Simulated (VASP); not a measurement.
# Zn (P2_1/m) in VASP: single point with PBEsol

Aim: the single point of Zn with PBEsol.

Program: VASP 6.6.1. These are calculated values, not measurements. Logs are shortened: lines on timing, memory, paths and dates and some standing lists are left out, and cuts for length are marked.

**1. The cell of the first run**

The typed cell holds 2 atoms: a = 2.670 Å, b = 2.598 Å, c = 4.858 Å, α = 90.00°, β = 90.00°, γ = 120.93°.

**2. Single point, PBEsol (uniaxial strain along a: +3.0 %)**

Input file INCAR:

```
  PREC = Accurate
  ENCUT = 520
  EDIFF = 1E-6
  ISMEAR = 0
  SIGMA = 0.1
  LREAL = False
  LASPH = True
  NELM = 100
  ALGO = Fast
  ISIF = 2
  LWAVE = False
  LCHARG = False
  GGA = PS
  NBANDS = 19
```

Input file KPOINTS:

```
regular mesh
0
Gamma
  24 24 12
```

Input file POSCAR:

```
Zn
1.0
    2.6704841065      0.0000000000      0.0000000000
   -1.3352420532      2.2285065762      0.0000000000
    0.0000000000      0.0000000000      4.8580090256
Zn
2
Direct
    0.3335436185      0.6674661419      0.2500000000
    0.6664563815      0.3325338581      0.7500000000
```

Potentials or basis: VASP PAW PBE potentials, release 64 (Zn).

The run is started by

```bash
cat potpaw_PBE.64/Zn/POTCAR > POTCAR
mpirun -np 1 vasp_std > vasp.out
```

OUTCAR:

```text
PREC = Accurate
   ENCUT = 520
   EDIFF = 1E-6
   ISMEAR = 0
   LREAL = False
   LASPH = True
   NELM = 100
   ISIF = 2
   GGA = PS

 ion  position               nearest neighbor table
   1  0.334  0.667  0.250-   2 2.85   2 2.85   2 2.87   2 2.87   2 2.87   2 2.87
   2  0.666  0.333  0.750-   1 2.85   1 2.85   1 2.87   1 2.87   1 2.87   1 2.87

  Warning from LATTYP: Monoclinic adjustment (A1->A3, A2->A1, A3->A2)!
  LATTYP: Found a base centered orthorhombic cell.
 ALAT       =     2.6704841065
 B/A-ratio  =     1.6689907053
 C/A-ratio  =     1.8191491999

  Lattice vectors:

 A1 = (   1.3352420532,  -2.2285065762,   0.0000000000)
 A2 = (   1.3352420533,   2.2285065762,   0.0000000000)
 A3 = (   0.0000000000,   0.0000000000,   4.8580090256)

Analysis of symmetry for initial positions (statically):
=====================================================================
 Subroutine PRICEL returns:
 Original cell was already a primitive cell.

 Routine SETGRP: Setting up the symmetry group for a
 base centered orthorhombic supercell.

 Subroutine GETGRP returns: Found  4 space group operations
 (whereof  2 operations were pure point group operations)
 out of a pool of  8 trial point group operations.

The static configuration has the point symmetry S_2 .
 The point group associated with its full space group is C_2h.

Analysis of symmetry for dynamics (positions and initial velocities):
=====================================================================
 Subroutine PRICEL returns:
 Original cell was already a primitive cell.

 Routine SETGRP: Setting up the symmetry group for a
 base centered orthorhombic supercell.

 Subroutine GETGRP returns: Found  4 space group operations
 (whereof  2 operations were pure point group operations)
 out of a pool of  8 trial point group operations.

The dynamic configuration has the point symmetry S_2 .
 The point group associated with its full space group is C_2h.

 Subroutine INISYM returns: Found  4 space group operations
 (whereof  2 operations are pure point group operations),
 and found     1 'primitive' translations

----------------------------------------------------------------------------------------

                                     Primitive cell

  volume of cell :      28.9109

  direct lattice vectors                    reciprocal lattice vectors
     2.670484107  0.000000000  0.000000000     0.374463940  0.224365503  0.000000000
    -1.335242053  2.228506576  0.000000000     0.000000000  0.448731007  0.000000000
     0.000000000  0.000000000  4.858009026     0.000000000  0.000000000  0.205845645

  length of vectors
     2.670484107  2.597905483  4.858009026     0.436535361  0.448731007  0.205845645

  position of ions in fractional coordinates (direct lattice)
     0.333543619  0.667466142  0.250000000
     0.666456381  0.332533858  0.750000000

  ion indices of the primitive-cell ions
   primitive index   ion index
                 1           1
                 2           2

----------------------------------------------------------------------------------------

 KPOINTS: regular mesh

Automatic generation of k-mesh.
 Grid dimensions read from file:
 generate k-points for:   24   24   12

 Generating k-lattice:

  Cartesian coordinates                     Fractional coordinates (reciprocal lattice)
     0.015602664  0.009348563  0.000000000     0.041666667  0.000000000  0.000000000
     0.000000000  0.018697125  0.000000000     0.000000000  0.041666667  0.000000000
     0.000000000  0.000000000  0.017153804     0.000000000  0.000000000  0.083333333

  Length of vectors
     0.018188973  0.018697125  0.017153804

  Shift w.r.t. Gamma in fractional coordinates (k-lattice)
     0.000000000  0.000000000  0.000000000

 Subroutine IBZKPT returns following result:
 ===========================================

 Found   2030 irreducible k-points:

 Following reciprocal coordinates:
            Coordinates               Weight
  0.000000  0.000000  0.000000      1.000000
  0.041667  0.000000  0.000000      2.000000
  0.041667 -0.041667  0.000000      2.000000
  0.083333 -0.000000  0.000000      2.000000
  0.083333 -0.083333  0.000000      2.000000
  0.125000  0.000000  0.000000      2.000000
[... 16 lines left out ...]
  0.458333 -0.458333  0.000000      2.000000
  0.500000  0.000000  0.000000      1.000000
 [... further k-points ...]
   k-points           NKPTS =   2030   k-points in BZ     NKDIM =   2030   number of bands    NBANDS=     19
   number of dos      NEDOS =    301   number of ions     NIONS =      2
   total plane-waves  NPLWV =  14400
   dimension x,y,z NGX =    20 NGY =   20 NGZ =   36
   dimension x,y,z NGXF=    40 NGYF=   40 NGZF=   72
   ions per type =               2
   NGX,Y,Z   is equivalent  to a cutoff of  12.45, 12.80, 12.32 a.u.
   NGXF,Y,Z  is equivalent  to a cutoff of  24.90, 25.60, 24.64 a.u.
 SYSTEM =  unknown system
   PREC   = accura    normal or accurate (medium, high low for compatibility)
   ISTART =      0    job   : 0-new  1-cont  2-samecut
   ICHARG =      2    charge: 1-file 2-atom 10-const
   ISPIN  =      1    spin polarized calculation?
   LNONCOLLINEAR =      F non collinear calculations
   LSORBIT =      F    spin-orbit coupling
   LASPH  =      T    aspherical Exc in radial PAW
   ENCUT  =  520.0 eV  38.22 Ry    6.18 a.u.   4.97  4.83  9.03*2*pi/ulx,y,z
   NELM   =    100;   NELMIN=  2; NELMDL= -5     # of ELM steps
   EDIFF  = 0.1E-05   stopping-criterion for ELM
   LREAL  =      F    real-space projection
   EDIFFG = 0.1E-04   stopping-criterion for IOM
   NSW    =      0    number of steps for IOM
   IBRION =     -1    ionic relax: 0-MD 1-quasi-New 2-CG
   NFREE  =      0    steps in history (QN), initial steepest desc. (CG)
   ISIF   =      2    stress and relaxation
   ISYM   =      2    0-nonsym 1-usesym 2-fastsym
   POTIM  = 0.5000    time-step for ionic-motion
   TEBEG  =    0.0;   TEEND  =   0.0 temperature during run
   PSTRESS=    0.0 pullay stress
   NELECT =      24.0000    total number of electrons
   NUPDOWN=      -1.0000    fix difference up-down
   EMIN   =  10.00;   EMAX   =-10.00  energy-range for DOS
   EFERMI =   0.00;   METHOD = LEGACY
   ISMEAR =     0;   SIGMA  =   0.10  broadening in eV -4-tet -1-fermi 0-gaus
   EFERMI_NEDOS =   21; number of points for ismear=-14 and -15
   IALGO  =     68    algorithm
   IMIX   =      4    mixing-type and parameters
     AMIX     =   0.40;   BMIX     =  1.00
     AMIX_MAG =   1.60;   BMIX_MAG =  1.00
  volume/ion in A,a.u.               =      14.46        97.55
  Fermi-wavevector in a.u.,A,eV,Ry     =   1.538596  2.907524 32.208753  2.367277
  Thomas-Fermi vector in A             =   2.644942
   LORBIT       =      0    0 simple, 1 ext, 2 COOP (PROOUT), +10 PAW based schemes
   GGA     = PS    functional components
   LHFCALC =     F    Hartree Fock is set to
   AEXX    =    0.0000 exact exchange contribution
   IVDW    =     0    specifies the selected vdW correction
   LEPSILON=     F    determine dielectric tensor
   LRPA    =     F    only Hartree local field effects (RPA)
 non-spin polarized calculation
 RMM-DIIS sequential band-by-band and
 Gauss-broadening in eV      SIGMA  =   0.10
  energy-cutoff  :      520.00
  volume of cell :       28.91
 maximum number of plane-waves:       796
   NGX =  9   NGY =  9   NGZ = 19

 number of electron      24.0000028 magnetization

 Free energy of the ion-electron system (eV)
  ---------------------------------------------------
  ext. energy  EPLUGINS =         0.00000000
  ---------------------------------------------------
  free energy    TOTEN  =        -3.16155514 eV

  energy without entropy =       -3.15927540  energy(sigma->0) =       -3.16041527

 E-fermi :   3.3191     XC(G=0): -11.9700

 val. band max:        3.3138890279   @ k =   0.3333  -0.4583  -0.0833
 cond. band min:       3.3218041611   @ k =   0.3333   0.3333   0.2500
 fundamental gap:      0.0079151332
 Fermi energy:         3.3191255143

 k-point     1 :       0.0000    0.0000    0.0000
  band No.  band energies     occupation
      1      -7.5212      2.00000
      2      -5.5209      2.00000
      3      -4.7339      2.00000
      4      -4.5679      2.00000
      5      -4.5074      2.00000
      6      -4.3947      2.00000
[... 11 lines left out ...]
     18      22.4785      0.00000
     19      23.1262      0.00000

 k-point     2 :       0.0417    0.0000    0.0000
  band No.  band energies     occupation
      1      -7.4688      2.00000
      2      -5.4968      2.00000
      3      -4.7289      2.00000
      4      -4.5671      2.00000
      5      -4.5078      2.00000
      6      -4.3874      2.00000
[... 11 lines left out ...]
     18      22.7074      0.00000
     19      23.3242      0.00000

 k-point     3 :       0.0417   -0.0417    0.0000
  band No.  band energies     occupation
      1      -7.4688      2.00000
      2      -5.4968      2.00000
      3      -4.7289      2.00000
      4      -4.5670      2.00000
      5      -4.5079      2.00000
      6      -4.3874      2.00000
[... 11 lines left out ...]
     18      22.7065      0.00000
     19      23.3335      0.00000

 k-point     4 :       0.0833   -0.0000    0.0000
  band No.  band energies     occupation
      1      -7.3129      2.00000
      2      -5.4281      2.00000
      3      -4.7169      2.00000
      4      -4.5659      2.00000
      5      -4.5100      2.00000
      6      -4.3620      2.00000
[... 11 lines left out ...]
     18      22.0861      0.00000
     19      23.5899      0.00000

 k-point     5 :       0.0833   -0.0833    0.0000
  band No.  band energies     occupation
      1      -7.3129      2.00000
      2      -5.4281      2.00000
      3      -4.7169      2.00000
      4      -4.5658      2.00000
      5      -4.5101      2.00000
      6      -4.3620      2.00000
[... 11 lines left out ...]
     18      22.0857      0.00000
     19      23.5968      0.00000

 k-point     6 :       0.1250    0.0000    0.0000
  band No.  band energies     occupation
      1      -7.0569      2.00000
      2      -5.3264      2.00000
      3      -4.7064      2.00000
      4      -4.5693      2.00000
      5      -4.5036      2.00000
      6      -4.3134      2.00000
[... 11 lines left out ...]
     18      21.1909      0.00000
     19      22.4765      0.00000

 k-point     7 :       0.1250   -0.1250    0.0000
  band No.  band energies     occupation
      1      -7.0570      2.00000
      2      -5.3265      2.00000
      3      -4.7062      2.00000
      4      -4.5690      2.00000
      5      -4.5039      2.00000
      6      -4.3134      2.00000
[... 11 lines left out ...]
     18      21.1906      0.00000
     19      22.4682      0.00000

 k-point     8 :       0.1667    0.0000    0.0000
  band No.  band energies     occupation
      1      -6.7095      2.00000
      2      -5.2143      2.00000
      3      -4.6991      2.00000
      4      -4.5847      2.00000
      5      -4.4604      2.00000
      6      -4.3413      2.00000
[... 256 lines left out ...]
 k-point    20 :       0.4167    0.0000    0.0000
  band No.  band energies     occupation
      1      -5.2866      2.00000
      2      -5.2049      2.00000
      3      -4.9889      2.00000
      4      -4.4704      2.00000
      5      -4.3827      2.00000
      6      -4.2795      2.00000
[... 11 lines left out ...]
     18      18.5957      0.00000
     19      20.0664      0.00000

 k-point    21 :       0.4167   -0.4167    0.0000
  band No.  band energies     occupation
      1      -5.2867      2.00000
      2      -5.2054      2.00000
      3      -4.9895      2.00000
      4      -4.4693      2.00000
      5      -4.3832      2.00000
      6      -4.2797      2.00000
[... 11 lines left out ...]
     18      18.5961      0.00000
     19      20.0663      0.00000

 k-point    22 :       0.4583    0.0000    0.0000
  band No.  band energies     occupation
      1      -5.3024      2.00000
      2      -5.2170      2.00000
      3      -5.0224      2.00000
      4      -4.4935      2.00000
      5      -4.3510      2.00000
      6      -4.2899      2.00000
[... 11 lines left out ...]
     18      18.5008      0.00000
     19      19.8608      0.00000

 k-point    23 :       0.4583   -0.4583    0.0000
  band No.  band energies     occupation
      1      -5.3024      2.00000
      2      -5.2175      2.00000
      3      -5.0231      2.00000
      4      -4.4924      2.00000
      5      -4.3516      2.00000
      6      -4.2901      2.00000
[... 11 lines left out ...]
     18      18.5012      0.00000
     19      19.8607      0.00000

 k-point    24 :       0.5000    0.0000    0.0000
  band No.  band energies     occupation
      1      -5.3087      2.00000
      2      -5.2213      2.00000
      3      -5.0336      2.00000
      4      -4.5014      2.00000
      5      -4.3403      2.00000
      6      -4.2934      2.00000
[... 11 lines left out ...]
     18      18.4692      0.00000
     19      19.7918      0.00000

 [... further k-points ...]

------------------------ aborting loop because EDIFF is reached ----------------------------------------

  FORCE on cell =-STRESS in cart. coord.  units (eV):
  Direction    XX          YY          ZZ          XY          YZ          ZX
  --------------------------------------------------------------------------------------
  -------------------------------------------------------------------------------------
  Total       -0.5375655      0.2657644     -0.0961436     -0.0003857      0.0000000      0.0000000
  in kB      -29.7906314     14.7280456     -5.3280562     -0.0213744      0.0000000      0.0000000
  external PRESSURE =      -6.7968807 kB  Pullay stress =       0.0000000 kB

 VOLUME and BASIS-vectors are now :
 -----------------------------------------------------------------------------
  energy-cutoff  :      520.00
  volume of cell :       28.91
      direct lattice vectors                 reciprocal lattice vectors
     2.670484107  0.000000000  0.000000000     0.374463940  0.224365503  0.000000000
    -1.335242053  2.228506576  0.000000000     0.000000000  0.448731007  0.000000000
     0.000000000  0.000000000  4.858009026     0.000000000  0.000000000  0.205845645

 POSITION                                       TOTAL-FORCE (eV/Angst)
 -----------------------------------------------------------------------------------
     -0.00051      1.48745      1.21450         0.000635      0.001858      0.000000
      1.33575      0.74105      3.64351        -0.000635     -0.001858     -0.000000
 -----------------------------------------------------------------------------------
    total drift:                                0.000000     -0.000000     -0.000000

  FREE ENERGIE OF THE ION-ELECTRON SYSTEM (eV)
  ---------------------------------------------------
  free  energy   TOTEN  =        -3.1615551386 eV

  energy  without entropy=       -3.1592754022  energy(sigma->0) =       -3.16041527
```

Wall time 14 min (1 thread of AMD EPYC 7R43 (Zen 3), shared host); peak memory 0.85 GiB.

Results:

* Free energy: -3.1616 eV
* Pressure: -0.7 GPa
* Band gap on the k mesh: zero (bands 12 and 13 overlap by 4.58 eV)

Caveat: the cell differs from its parent crystal (uniaxial strain along a: +3.0 %); the PAW data sets were made with another functional, which shifts forces and pressure a little.
